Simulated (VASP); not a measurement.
# GaN (P6_3mc) in VASP: further runs, part 2 of 2

VASP 6.6.1. Earlier steps stand in the parts before.

### 3 Dielectric tensor, r2SCAN (strain -4.0%)

INCAR reads:

```
SYSTEM = GaN
PREC = Accurate
ENCUT = 520
EDIFF = 1E-8
ISMEAR = 0
SIGMA = 0.01
LREAL = .FALSE.
LASPH = .TRUE.
NELM = 60
ALGO = Normal
ISIF = 2
LWAVE = .FALSE.
LCHARG = .FALSE.
METAGGA = R2SCAN
LMIXTAU = .TRUE.
LCALCEPS = .TRUE.
```

KPOINTS reads:

```
Automatic mesh
0
G
  9 9 4
  0 0 0
```

POSCAR reads:

```
GaN
1.0
    3.0558234011      0.0000000000      0.0000000000
   -1.5279117005      2.6464206948      0.0000000000
    0.0000000000      0.0000000000      4.9762802201
Ga N
2 2
Direct
    0.3333333333      0.6666666667     -0.0007309704
    0.6666666667      0.3333333333      0.4992690296
    0.3333333333      0.6666666667      0.3757309704
    0.6666666667      0.3333333333      0.8757309704
```

Potentials or basis: VASP PAW PBE potentials, release 64 (Ga_d, N).

Started as:

```
$ cat potpaw_PBE.64/Ga_d/POTCAR potpaw_PBE.64/N/POTCAR > POTCAR
$ mpirun -np 1 vasp_std > vasp.out
```

OUTCAR:

```text
SYSTEM = GaN
   PREC = Accurate
   ENCUT = 520
   EDIFF = 1E-8
   ISMEAR = 0
   LREAL = .FALSE.
   LASPH = .TRUE.
   NELM = 60
   ISIF = 2
   METAGGA = R2SCAN

 ion  position               nearest neighbor table
   1  0.333  0.667  0.999-   4 1.87   4 1.87   4 1.87   3 1.87
   2  0.667  0.333  0.499-   3 1.87   3 1.87   3 1.87   4 1.87
   3  0.333  0.667  0.376-   2 1.87   2 1.87   2 1.87   1 1.87
   4  0.667  0.333  0.876-   1 1.87   1 1.87   1 1.87   2 1.87

  LATTYP: Found a hexagonal cell.
 ALAT       =     3.0558234011
 C/A-ratio  =     1.6284580510

  Lattice vectors:

 A1 = (   3.0558234011,   0.0000000000,   0.0000000000)
 A2 = (  -1.5279117005,   2.6464206948,   0.0000000000)
 A3 = (   0.0000000000,   0.0000000000,   4.9762802201)

Analysis of symmetry for initial positions (statically):
=====================================================================
 Subroutine PRICEL returns:
 Original cell was already a primitive cell.

 Routine SETGRP: Setting up the symmetry group for a
 hexagonal supercell.

 Subroutine GETGRP returns: Found 12 space group operations
 (whereof  6 operations were pure point group operations)
 out of a pool of 24 trial point group operations.

The static configuration has the point symmetry C_3v.
 The point group associated with its full space group is C_6v.

Analysis of symmetry for dynamics (positions and initial velocities):
=====================================================================
 Subroutine PRICEL returns:
 Original cell was already a primitive cell.

 Routine SETGRP: Setting up the symmetry group for a
 hexagonal supercell.
[... 772 lines left out ...]

            Ionic dipole moment: p[ion]=(     0.00000     0.00000    38.50797 ) |e| Angst

 Total electronic dipole moment: p[elc]=(    -0.00000     0.00000     4.96625 ) |e| Angst

 MACROSCOPIC STATIC DIELECTRIC TENSOR (including local field effects)
 ------------------------------------------------------
           4.894799     0.000000     0.000000
           0.000000     4.894799     0.000000
           0.000000     0.000000     5.029037
 ------------------------------------------------------

 PIEZOELECTRIC TENSOR (including local field effects) (e Angst)
          XX          YY          ZZ          XY          YZ          ZX
  --------------------------------------------------------------------------------
  x    -0.00000     0.00000     0.00000    -0.00000     0.00000     1.38038
  y     0.00000     0.00000     0.00000     0.00000     1.38024     0.00000
  z     1.19496     1.19496    -2.43074     0.00000     0.00000     0.00000

 PIEZOELECTRIC TENSOR (including local field effects) (C/m^2)
          XX          YY          ZZ          XY          YZ          ZX
  --------------------------------------------------------------------------------
  x    -0.00000     0.00000     0.00000    -0.00000     0.00000     0.54956
  y     0.00000     0.00000     0.00000     0.00000     0.54951     0.00000
  z     0.47574     0.47574    -0.96774     0.00000     0.00000     0.00000

 BORN EFFECTIVE CHARGES (including local field effects) (in |e|, cummulative output)
 ---------------------------------------------------------------------------------
 ion    1
    1     2.57048     0.00000     0.00000
    2     0.00000     2.57048     0.00000
    3    -0.00000    -0.00000     2.69633
 ion    2
    1     2.57048     0.00000     0.00000
    2     0.00000     2.57048     0.00000
    3     0.00000     0.00000     2.69633
 ion    3
    1    -2.57048    -0.00000    -0.00000
    2    -0.00000    -2.57048    -0.00000
    3     0.00000     0.00000    -2.69633
 ion    4
    1    -2.57048    -0.00000     0.00000
    2    -0.00000    -2.57048     0.00000
    3    -0.00000     0.00000    -2.69633

  FORCE on cell =-STRESS in cart. coord.  units (eV):
  Direction    XX          YY          ZZ          XY          YZ          ZX
  --------------------------------------------------------------------------------------
  -------------------------------------------------------------------------------------
  Total        8.2418356      8.2418356      8.3018490      0.0000000      0.0000000      0.0000000
  in kB      328.1274505    328.1274504    330.5167292      0.0000000      0.0000000      0.0000000
  external PRESSURE =     328.9238767 kB  Pullay stress =       0.0000000 kB

 VOLUME and BASIS-vectors are now :
 -----------------------------------------------------------------------------
  energy-cutoff  :      520.00
  volume of cell :       40.24
      direct lattice vectors                 reciprocal lattice vectors
     3.055823401  0.000000000  0.000000000     0.327244042  0.188934435  0.000000000
    -1.527911701  2.646420695  0.000000000     0.000000000  0.377868871  0.000000000
     0.000000000  0.000000000  4.976280220     0.000000000  0.000000000  0.200953314

 POSITION                                       TOTAL-FORCE (eV/Angst)
 -----------------------------------------------------------------------------------
     -0.00000      1.76428      4.97264        -0.000000     -0.000000      0.004028
      1.52791      0.88214      2.48450         0.000000      0.000000      0.004028
     -0.00000      1.76428      1.86974        -0.000000      0.000000     -0.004028
      1.52791      0.88214      4.35788        -0.000000     -0.000000     -0.004028
 -----------------------------------------------------------------------------------
    total drift:                                0.000001      0.000003      0.007960

  FREE ENERGIE OF THE ION-ELECTRON SYSTEM (eV)
  ---------------------------------------------------
  free  energy   TOTEN  =       -43.3618221692 eV

  energy  without entropy=      -43.3618221692  energy(sigma->0) =      -43.36182217
```

OSZICAR:

```text
N       E                     dE             d eps       ncg     rms          rms(c)
DAV:   1     0.257022298491E+03    0.25702E+03   -0.18942E+04  1666   0.326E+03
DAV:   2    -0.176689693011E+02   -0.27469E+03   -0.26432E+03  1726   0.551E+02
DAV:   3    -0.521948828223E+02   -0.34526E+02   -0.34320E+02  1824   0.161E+02
[... 13 lines left out ...]
DMP:  10    -0.433618220695E+02   -0.87677E-07   -0.76553E-07  1650   0.138E-06   0.102E-06
DMP:  11    -0.433618221246E+02   -0.55100E-07   -0.37923E-07  1650   0.598E-07   0.674E-07
DMP:  12    -0.433618221507E+02   -0.26175E-07   -0.16298E-07  1650   0.287E-07   0.232E-07
DMP:  13    -0.433618221624E+02   -0.11656E-07   -0.99602E-08  1650   0.194E-07   0.106E-07
DMP:  14    -0.433618221692E+02   -0.68167E-08   -0.59592E-08  1650   0.971E-08   0.998E-08
   1 F= -.43361822E+02 E0= -.43361822E+02  d E =-.543641E-19
```

stdout:

```text
POSCAR found type information on POSCAR GaN
 POSCAR found :  2 types and       4 ions
 scaLAPACK will be used
 -----------------------------------------------------------------------------
|                                                                             |
[... 105 lines left out ...]
 p_tot=(  0.302E-09  0.786E-09  0.435E+02 )
dp_tot=( -0.103E-07  0.556E-08  0.896E-02 )  diag[e(oo)]=(    ---      ---    5.02771 )
 p_tot=( -0.236E-09  0.491E-09  0.435E+02 )
dp_tot=( -0.108E-07  0.526E-08  0.896E-02 )  diag[e(oo)]=(    ---      ---    5.02791 )
 final diagonalization full
 p_tot=( -0.384E-09  0.262E-09  0.435E+02 )
dp_tot=( -0.110E-07  0.503E-08  0.896E-02 )  diag[e(oo)]=(    ---      ---    5.02904 )
```

Run time: 28 min. Hardware: 1 thread of Intel Xeon 6975P-C (Granite Rapids), shared host; peak memory 0.63 GiB.

Results:

- Band gap on the k mesh: 3.19 eV
- Electronic dielectric tensor (diagonal): 4.89, 4.89, 5.03
- Born charges (mean of the diagonal): Ga +2.61; N -2.61 e

Levels at points of the mesh, in eV from the valence-band top:
```tsv
k point	band 15	band 16	band 17	band 18	band 19	band 20	band 21	band 22
(0.00, 0.00, 0.00)	-1.24	-0.06	0.00	0.00	3.19	5.66	10.71	11.33
(0.00, 0.00, 0.50)	-0.63	-0.63	-0.63	-0.63	5.60	5.60	9.87	9.87
```

Electronic dielectric tensor:
```
4.89 0.00 0.00
0.00 4.89 0.00
0.00 0.00 5.03
```

Born effective charge tensors (e):
atom 1, Ga
```
2.57 0.00 0.00
0.00 2.57 0.00
0.00 0.00 2.70
```
atom 2, Ga
```
2.57 0.00 0.00
0.00 2.57 0.00
0.00 0.00 2.70
```
atom 3, N
```
-2.57  0.00  0.00
 0.00 -2.57  0.00
 0.00  0.00 -2.70
```
atom 4, N
```
-2.57  0.00  0.00
 0.00 -2.57  0.00
 0.00  0.00 -2.70
```

Dipole moments of the cell (e·Å, modulo the quantum): ionic 0.000, 0.000, 38.508; electronic 0.000, 0.000, 4.966

Caveat: the cell differs from its parent crystal (strain -4.0%); the PAW data sets were made with another functional, which shifts forces and pressure a little.
